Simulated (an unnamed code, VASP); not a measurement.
## Two plane-wave programs on Cu

INCAR

```
SYSTEM = Cu
PREC = Accurate ; ENCUT = 600
EDIFF = 1E-6 ; ISMEAR = -1
SIGMA = 0.1 ; LREAL = .FALSE.
LASPH = .TRUE. ; NELM = 120
ALGO = Normal ; ISIF = 2
LWAVE = .FALSE. ; LCHARG = .FALSE.
GGA = PS ; NBANDS = 18
GGA_COMPAT = .FALSE.
```

The input KPOINTS:

```
Automatic mesh
0
G
  18 18 9
  0 0 0
```

POSCAR

```
Cu
1.0
   -1.7159507960      1.4130351362      1.2584009658
    1.4130351362     -1.7159507960      1.2584009658
    3.2110623615      3.2110623615     -1.8131915515
Cu
2
Direct
    0.9586026563      0.0413973437      0.0000000000
    0.7913973437      0.2086026563      0.5000000000
```

Input for the unnamed code:

```yaml
crystal:
  lattice:
    - [-1.715950796, 1.4130351362, 1.2584009658]
    - [1.4130351362, -1.715950796, 1.2584009658]
    - [3.2110623615, 3.2110623615, -1.8131915515]
  atoms:
    - { symbol: Cu, position: [0.9586026563, 0.0413973437, 0.0] }
    - { symbol: Cu, position: [0.7913973437, 0.2086026563, 0.5] }
hamiltonian:
  xc: pbesol
  pseudopotentials:
    kind: paw
    paw:
      Cu: "pseudopotentials/Cu.paw"
basis:
  ecutwfc: 420
  fft_grid_basis: typed
kpoints:
  mp_grid: { grid: [18, 18, 9], shift: [0, 0, 0] }
magnetization:
  spin_polarized: false
scf:
  occupations: { method: fermi_dirac, width: 0.1 }
  lower_state_search: "off"
output:
  stress: true
```

Alike in both runs: task single point; functional PBEsol; k mesh 18 × 18 × 9; occupations fermi-dirac, width 0.1 eV; no spin polarisation.

|  | VASP | unnamed code |
| --- | --- | --- |
| version | VASP 6.6.1 | unnamed code |
| potentials or method | VASP PAW PBE potentials, release 64 (Cu) | plane waves (420 eV) with PAW, scalar-relativistic |
| plane-wave cutoff (eV) | 600 | 420 |
| valence electrons in the cell | 22 | 38 |

|  | VASP | unnamed code | unnamed code less VASP |
| --- | --- | --- | --- |
| pressure (GPa) | -5.2 | -6.0 | -0.76 |
| traceless stress, the component that is largest in VASP (GPa) | 0.24 | 0.26 | +0.012 |

VASP's potentials were made for PBE, not for PBEsol, and the unnamed code warns of the same on its side. With one functional, cell and mesh, what is left measures potentials, basis and numerics. VASP's potentials hold 22 valence electrons a cell and the unnamed code's 38, so a difference there can come from the potentials and not from the codes.

Run times:

- unnamed code: 4.2 s of wall time on 2 threads of an AMD EPYC 9R45 (Zen 5), started by `dft run input.yaml --threads 2 --pin off --max-ram 5120MiB --backend cpu --events-out ev --progress --plain --runs-dir out`.

Each run was timed once on a shared host, so it is rough. A time includes anything else that the run computed. The unnamed code was a development build.
